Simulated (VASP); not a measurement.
# NaI (Fm-3m) in VASP: single point with LDA

Aim: the single point of NaI with LDA.

Everything below comes from runs of VASP 6.6.1. Logs are shortened: lines on timing, memory, paths and dates and some standing lists are left out, and cuts for length are marked.

### Step 1. The cell of the first run

It takes space group Fm-3m (No. 225, cubic). Conventional cell: a = 6.261 Å, b = 6.261 Å, c = 6.261 Å, α = 90.00°, β = 90.00°, γ = 90.00°. Na (site symmetry m-3m) has 6 I at 3.13 Å within 4.1 Å. I (site symmetry m-3m) has 6 Na at 3.13 Å within 4.1 Å.

### Step 2. Single point, LDA

Contents of INCAR:

```
  ALGO = Normal
  EDIFF = 1E-6
  ENCUT = 500
  GGA_COMPAT = F
  ISIF = 2
  ISMEAR = 0
  LASPH = T
  LCHARG = T
  LELF = T
  LREAL = F
  LVHAR = T
  LWAVE = F
  NBANDS = 14
  NELM = 120
  PREC = Accurate
  SIGMA = 0.01
```

Contents of KPOINTS:

```
k-points
0
Gamma
  6 6 6
```

Contents of POSCAR:

```
NaI
1.0
    0.0000000000      3.1305432509      3.1305432509
    3.1305432509      0.0000000000      3.1305432509
    3.1305432509      3.1305432509      0.0000000000
Na I
1 1
Direct
    0.0000000000      0.0000000000      0.0000000000
    0.5000000000      0.5000000000      0.5000000000
```

Potentials or basis: VASP PAW LDA potentials, release 64 (Na_pv, I).

Launch:

```
$ cat potpaw_LDA.64/Na_pv/POTCAR potpaw_LDA.64/I/POTCAR > POTCAR
$ mpirun -np 1 vasp_std > vasp.out
```

OUTCAR:

```text
EDIFF = 1E-6
   ENCUT = 500
   ISIF = 2
   ISMEAR = 0
   LASPH = T
   LREAL = F
   NELM = 120
   PREC = Accurate

 ion  position               nearest neighbor table
   1  0.000  0.000  0.000-   2 3.13   2 3.13   2 3.13   2 3.13   2 3.13   2 3.13
   2  0.500  0.500  0.500-   1 3.13   1 3.13   1 3.13   1 3.13   1 3.13   1 3.13

  LATTYP: Found a face centered cubic cell.
 ALAT       =     6.2610865018

  Lattice vectors:

 A1 = (   0.0000000000,   3.1305432509,   3.1305432509)
 A2 = (   3.1305432509,   0.0000000000,   3.1305432509)
 A3 = (   3.1305432509,   3.1305432509,   0.0000000000)

Analysis of symmetry for initial positions (statically):
=====================================================================
 Subroutine PRICEL returns:
 Original cell was already a primitive cell.

 Routine SETGRP: Setting up the symmetry group for a
 face centered cubic supercell.

 Subroutine GETGRP returns: Found 48 space group operations
 (whereof 48 operations were pure point group operations)
 out of a pool of 48 trial point group operations.

The static configuration has the point symmetry O_h .

Analysis of symmetry for dynamics (positions and initial velocities):
=====================================================================
 Subroutine PRICEL returns:
 Original cell was already a primitive cell.

 Routine SETGRP: Setting up the symmetry group for a
 face centered cubic supercell.

 Subroutine GETGRP returns: Found 48 space group operations
 (whereof 48 operations were pure point group operations)
 out of a pool of 48 trial point group operations.

The dynamic configuration has the point symmetry O_h .

 Subroutine INISYM returns: Found 48 space group operations
 (whereof 48 operations are pure point group operations),
 and found     1 'primitive' translations

----------------------------------------------------------------------------------------

                                     Primitive cell

  volume of cell :      61.3605

  direct lattice vectors                    reciprocal lattice vectors
     0.000000000  3.130543251  3.130543251    -0.159716688  0.159716688  0.159716688
     3.130543251  0.000000000  3.130543251     0.159716688 -0.159716688  0.159716688
     3.130543251  3.130543251  0.000000000     0.159716688  0.159716688 -0.159716688

  length of vectors
     4.427256723  4.427256723  4.427256723     0.276637419  0.276637419  0.276637419

  position of ions in fractional coordinates (direct lattice)
     0.000000000  0.000000000  0.000000000
     0.500000000  0.500000000  0.500000000

  ion indices of the primitive-cell ions
   primitive index   ion index
                 1           1
                 2           2

----------------------------------------------------------------------------------------

 KPOINTS: k-points

Automatic generation of k-mesh.
 Grid dimensions read from file:
 generate k-points for:    6    6    6

 Generating k-lattice:

  Cartesian coordinates                     Fractional coordinates (reciprocal lattice)
    -0.026619448  0.026619448  0.026619448     0.166666667  0.000000000  0.000000000
     0.026619448 -0.026619448  0.026619448     0.000000000  0.166666667  0.000000000
     0.026619448  0.026619448 -0.026619448     0.000000000  0.000000000  0.166666667

  Length of vectors
     0.046106236  0.046106236  0.046106236

  Shift w.r.t. Gamma in fractional coordinates (k-lattice)
     0.000000000  0.000000000  0.000000000

 Subroutine IBZKPT returns following result:
 ===========================================

 Found     16 irreducible k-points:

 Following reciprocal coordinates:
            Coordinates               Weight
  0.000000  0.000000  0.000000      1.000000
  0.166667  0.000000  0.000000      8.000000
  0.333333  0.000000  0.000000      8.000000
  0.500000  0.000000  0.000000      4.000000
  0.166667  0.166667  0.000000      6.000000
  0.333333  0.166667  0.000000     24.000000
[... 8 lines left out ...]
 -0.333333  0.333333  0.166667     24.000000
 -0.333333  0.500000  0.166667     12.000000
   k-points           NKPTS =     16   k-points in BZ     NKDIM =     16   number of bands    NBANDS=     14
   number of dos      NEDOS =    301   number of ions     NIONS =      2
   total plane-waves  NPLWV =  32768
   dimension x,y,z NGX =    32 NGY =   32 NGZ =   32
   dimension x,y,z NGXF=    64 NGYF=   64 NGZF=   64
   ions per type =               1   1
   NGX,Y,Z   is equivalent  to a cutoff of  12.02, 12.02, 12.02 a.u.
   NGXF,Y,Z  is equivalent  to a cutoff of  24.03, 24.03, 24.03 a.u.
 SYSTEM =  unknown system
   PREC   = accura    normal or accurate (medium, high low for compatibility)
   ISTART =      0    job   : 0-new  1-cont  2-samecut
   ICHARG =      2    charge: 1-file 2-atom 10-const
   ISPIN  =      1    spin polarized calculation?
   LNONCOLLINEAR =      F non collinear calculations
   LSORBIT =      F    spin-orbit coupling
   LASPH  =      T    aspherical Exc in radial PAW
   ENCUT  =  500.0 eV  36.75 Ry    6.06 a.u.   8.07  8.07  8.07*2*pi/ulx,y,z
   NELM   =    120;   NELMIN=  2; NELMDL= -5     # of ELM steps
   EDIFF  = 0.1E-05   stopping-criterion for ELM
   LREAL  =      F    real-space projection
   EDIFFG = 0.1E-04   stopping-criterion for IOM
   NSW    =      0    number of steps for IOM
   IBRION =     -1    ionic relax: 0-MD 1-quasi-New 2-CG
   NFREE  =      0    steps in history (QN), initial steepest desc. (CG)
   ISIF   =      2    stress and relaxation
   ISYM   =      2    0-nonsym 1-usesym 2-fastsym
   POTIM  = 0.5000    time-step for ionic-motion
   TEBEG  =    0.0;   TEEND  =   0.0 temperature during run
   PSTRESS=    0.0 pullay stress
   NELECT =      14.0000    total number of electrons
   NUPDOWN=      -1.0000    fix difference up-down
   EMIN   =  10.00;   EMAX   =-10.00  energy-range for DOS
   EFERMI =   0.00;   METHOD = LEGACY
   ISMEAR =     0;   SIGMA  =   0.01  broadening in eV -4-tet -1-fermi 0-gaus
   EFERMI_NEDOS =   21; number of points for ismear=-14 and -15
   IALGO  =     38    algorithm
   IMIX   =      4    mixing-type and parameters
     AMIX     =   0.40;   BMIX     =  1.00
     AMIX_MAG =   1.60;   BMIX_MAG =  1.00
  volume/ion in A,a.u.               =      30.68       207.04
  Fermi-wavevector in a.u.,A,eV,Ry     =   1.000356  1.890398 13.615508  1.000712
  Thomas-Fermi vector in A             =   2.132707
   LORBIT       =      0    0 simple, 1 ext, 2 COOP (PROOUT), +10 PAW based schemes
   GGA     = CA    functional components
   LHFCALC =     F    Hartree Fock is set to
   AEXX    =    0.0000 exact exchange contribution
   IVDW    =     0    specifies the selected vdW correction
   LEPSILON=     F    determine dielectric tensor
   LRPA    =     F    only Hartree local field effects (RPA)
 non-spin polarized calculation
 Gauss-broadening in eV      SIGMA  =   0.01
  energy-cutoff  :      500.00
  volume of cell :       61.36
 maximum number of plane-waves:      1588
   NGX = 17   NGY = 17   NGZ = 17

 number of electron      14.0000004 magnetization

 Free energy of the ion-electron system (eV)
  ---------------------------------------------------
  ext. energy  EPLUGINS =         0.00000000
  ---------------------------------------------------
  free energy    TOTEN  =        -6.01679110 eV

  energy without entropy =       -6.01679110  energy(sigma->0) =       -6.01679110

 E-fermi :   1.4337     XC(G=0):  -8.5045

 val. band max:        1.3656247891   @ k =   0.0000   0.0000   0.0000
 cond. band min:       4.9979220038   @ k =   0.0000   0.0000   0.0000
 fundamental gap:      3.6322972147
 Fermi energy:         1.4336640250

 k-point     1 :       0.0000    0.0000    0.0000
  band No.  band energies     occupation
      1     -20.9420      2.00000
      2     -20.9420      2.00000
      3     -20.9420      2.00000
      4     -10.0002      2.00000
      5       1.3656      2.00000
      6       1.3656      2.00000
      7       1.3656      2.00000
      8       4.9979      0.00000
      9       9.1568      0.00000
     10       9.1568      0.00000
     11       9.1568      0.00000
     12      11.1927      0.00000
     13      11.1927      0.00000
     14      11.6238      0.00000

 k-point     2 :       0.1667    0.0000    0.0000
  band No.  band energies     occupation
      1     -20.9445      2.00000
      2     -20.9422      2.00000
      3     -20.9422      2.00000
      4      -9.9013      2.00000
      5       0.4658      2.00000
      6       1.2695      2.00000
      7       1.2695      2.00000
      8       5.8861      0.00000
      9       8.6915      0.00000
     10       9.3886      0.00000
     11       9.3886      0.00000
     12      10.6329      0.00000
     13      10.6329      0.00000
     14      12.2402      0.00000

 k-point     3 :       0.3333    0.0000    0.0000
  band No.  band energies     occupation
      1     -20.9492      2.00000
      2     -20.9424      2.00000
      3     -20.9424      2.00000
      4      -9.6881      2.00000
      5      -0.7636      2.00000
      6       1.0923      2.00000
      7       1.0923      2.00000
      8       6.3424      0.00000
      9       8.9903      0.00000
     10       8.9903      0.00000
     11       9.6605      0.00000
     12      11.5089      0.00000
     13      11.7338      0.00000
     14      11.7338      0.00000

 k-point     4 :       0.5000    0.0000    0.0000
  band No.  band energies     occupation
      1     -20.9515      2.00000
      2     -20.9426      2.00000
      3     -20.9426      2.00000
      4      -9.5725      2.00000
      5      -1.2641      2.00000
      6       1.0100      2.00000
      7       1.0100      2.00000
      8       6.2548      0.00000
      9       8.7248      0.00000
     10       8.7248      0.00000
     11      10.5721      0.00000
     12      11.6790      0.00000
     13      14.0130      0.00000
     14      14.0155      0.00000

 k-point     5 :       0.1667    0.1667    0.0000
  band No.  band energies     occupation
      1     -20.9441      2.00000
      2     -20.9428      2.00000
      3     -20.9428      2.00000
      4      -9.8705      2.00000
      5       0.4733      2.00000
      6       1.0998      2.00000
      7       1.0998      2.00000
      8       6.2343      0.00000
      9       8.0410      0.00000
     10       9.3798      0.00000
     11       9.8844      0.00000
[... 140 lines left out ...]
 k-point    14 :       0.5000    0.3333    0.1667
  band No.  band energies     occupation
      1     -20.9484      2.00000
      2     -20.9451      2.00000
      3     -20.9435      2.00000
      4      -9.5609      2.00000
      5      -0.6728      2.00000
      6       0.2332      2.00000
      7       0.7294      2.00000
      8       7.3077      0.00000
      9       7.9278      0.00000
     10       8.3571      0.00000
     11      10.5651      0.00000
     12      11.6179      0.00000
     13      13.7191      0.00000
     14      14.7480      0.00000

 k-point    15 :      -0.3333    0.3333    0.1667
  band No.  band energies     occupation
      1     -20.9487      2.00000
      2     -20.9459      2.00000
      3     -20.9440      2.00000
      4      -9.4885      2.00000
      5      -0.7244      2.00000
      6      -0.0775      2.00000
      7       0.5605      2.00000
      8       7.3624      0.00000
      9       7.9454      0.00000
     10       9.3096      0.00000
     11       9.9423      0.00000
     12      11.9254      0.00000
     13      13.4230      0.00000
     14      14.7574      0.00000

 k-point    16 :      -0.3333    0.5000    0.1667
  band No.  band energies     occupation
      1     -20.9480      2.00000
      2     -20.9459      2.00000
      3     -20.9452      2.00000
      4      -9.4629      2.00000
      5      -0.6667      2.00000
      6       0.0068      2.00000
      7       0.2679      2.00000
      8       6.6769      0.00000
      9       7.6601      0.00000
     10      10.0738      0.00000
     11      10.0977      0.00000
     12      13.3014      0.00000
     13      14.1324      0.00000
     14      14.4518      0.00000

------------------------ aborting loop because EDIFF is reached ----------------------------------------

  FORCE on cell =-STRESS in cart. coord.  units (eV):
  Direction    XX          YY          ZZ          XY          YZ          ZX
  --------------------------------------------------------------------------------------
  -------------------------------------------------------------------------------------
  Total        0.0081096      0.0081096      0.0081096      0.0000000      0.0000000     -0.0000000
  in kB        0.2117479      0.2117479      0.2117479      0.0000000      0.0000000     -0.0000000
  external PRESSURE =       0.2117479 kB  Pullay stress =       0.0000000 kB

 VOLUME and BASIS-vectors are now :
 -----------------------------------------------------------------------------
  energy-cutoff  :      500.00
  volume of cell :       61.36
      direct lattice vectors                 reciprocal lattice vectors
     0.000000000  3.130543251  3.130543251    -0.159716688  0.159716688  0.159716688
     3.130543251  0.000000000  3.130543251     0.159716688 -0.159716688  0.159716688
     3.130543251  3.130543251  0.000000000     0.159716688  0.159716688 -0.159716688

 POSITION                                       TOTAL-FORCE (eV/Angst)
 -----------------------------------------------------------------------------------
      0.00000      0.00000      0.00000         0.000000     -0.000000     -0.000000
      3.13054      3.13054      3.13054         0.000000      0.000000      0.000000
 -----------------------------------------------------------------------------------
    total drift:                                0.000000     -0.000000     -0.000000

  FREE ENERGIE OF THE ION-ELECTRON SYSTEM (eV)
  ---------------------------------------------------
  free  energy   TOTEN  =        -6.0167911028 eV

  energy  without entropy=       -6.0167911028  energy(sigma->0) =       -6.01679110
```

Wall time 9.4 s (1 thread of Intel Xeon (Emerald Rapids), shared host); peak memory 0.15 GiB.

What came out:

```
Free energy            : -6.0168 eV
Pressure               : 0.0 GPa
Band gap on the k mesh : 3.63 eV
```

Caveat: spin-orbit coupling is left out, which moves the levels of the heavy elements.
